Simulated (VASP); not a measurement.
Set up this calculation in VASP 6.6.1, as the native input.

| Property | Result |
| --- | --- |
| Task | relaxation of cell and atoms |
| Functional | PBE |
| Potentials or basis | VASP PAW PBE potentials, release 64 (Mn_pv, Cr_pv, Se) |
| Cutoff | 500 eV |
| k mesh | 4 × 4 × 4 |
| Occupations | gaussian, width 0.1 eV |
| Spin | collinear spin, ferromagnetic start |
| Starting moments | [-4.0, -3.0, 0.0, 0.0, 0.0] μB |
| Dipole correction | no |
| Further INCAR settings | ALGO = Normal; EDIFF = 1e-07; IBRION = 2; EDIFFG = -0.04; NSW = 90; ISIF = 3 |

The structure of MnCrSe3 lies in POSCAR:

```
MnCrSe3
1.0
    4.5460933500      0.0000000000      0.0000000000
    0.0000000000      4.5460933500      0.0000000000
    0.0000000000      0.0000000000      4.5460933500
Mn Cr Se
1 1 3
Direct
    0.5000000000      0.5000000000      0.5000000000
    0.0000000000      0.0000000000      0.0000000000
    0.5000000000      0.0000000000      0.0000000000
    0.0000000000      0.5000000000      0.0000000000
    0.0000000000      0.0000000000      0.5000000000
```

The cell was built from a structure type or drawn by symmetry, and may not be a known phase.

These files were run (other wordings do the same):

INCAR

```
PREC     = Accurate       # precision mode
ENCUT    = 500            # plane-wave cutoff, eV
EDIFF    = 1E-7           # SCF threshold, eV
ISMEAR   = 0              # smearing method
SIGMA    = 0.1            # smearing width, eV
LREAL    = F              # projectors in reciprocal space
LASPH    = T              # aspherical terms in the spheres
NELM     = 200            # most SCF steps
ALGO     = Normal         # electronic algorithm
ISIF     = 3              # what is computed and relaxed
LWAVE    = F              # write WAVECAR
LCHARG   = F              # write CHGCAR
ISPIN    = 2              # spin polarisation
MAGMOM   = -4 -3 0 0 0    # initial moments
LORBIT   = 11             # projections on sites
LMAXMIX  = 4              # l up to which the mixer works
GGA      = PE             # functional
IBRION   = 2              # ionic algorithm
NSW      = 90             # ionic steps
EDIFFG   = -0.04          # ionic threshold
GGA_COMPAT= F            
NELMIN   = 4
```

KPOINTS

```
Automatic mesh
0
Gamma
  4 4 4
```

Potentials or basis: VASP PAW PBE potentials, release 64 (Mn_pv, Cr_pv, Se).

Launch:

```bash
$ cat potpaw_PBE.64/Mn_pv/POTCAR potpaw_PBE.64/Cr_pv/POTCAR potpaw_PBE.64/Se/POTCAR > POTCAR
$ mpirun -np 1 vasp_std > vasp.out
```

Results of the run:

```json
{"Relaxed volume": "21.57 Å³/atom", "Relaxed cell": "a = 4.760 Å, b = 4.760 Å, c = 4.760 Å, α = 90.00°, β = 90.00°, γ = 90.00°", "Space group after relaxing (to 0.1 Å)": "Pm-3m (No. 221)", "Energy gained by relaxing": "54.1 meV/atom", "Ionic steps": "5", "Pressure after relaxing": "0.0 GPa", "Net moment": "5.02 μB per cell", "Site moments": "Mn +4.46; Cr +0.11; Se +0.01 μB", "Valence electrons inside the program's atomic spheres": "Mn 11.14; Cr 10.88; Se 3.83"}
```

Caveat: the highest band is partly filled, so the run has too few bands; only a ferromagnetic start was run, and an antiferromagnetic order may lie lower in energy.

Wall time 15 min on 1 thread of AMD EPYC 7R13, with other jobs on the host, peak memory 0.24 GiB.
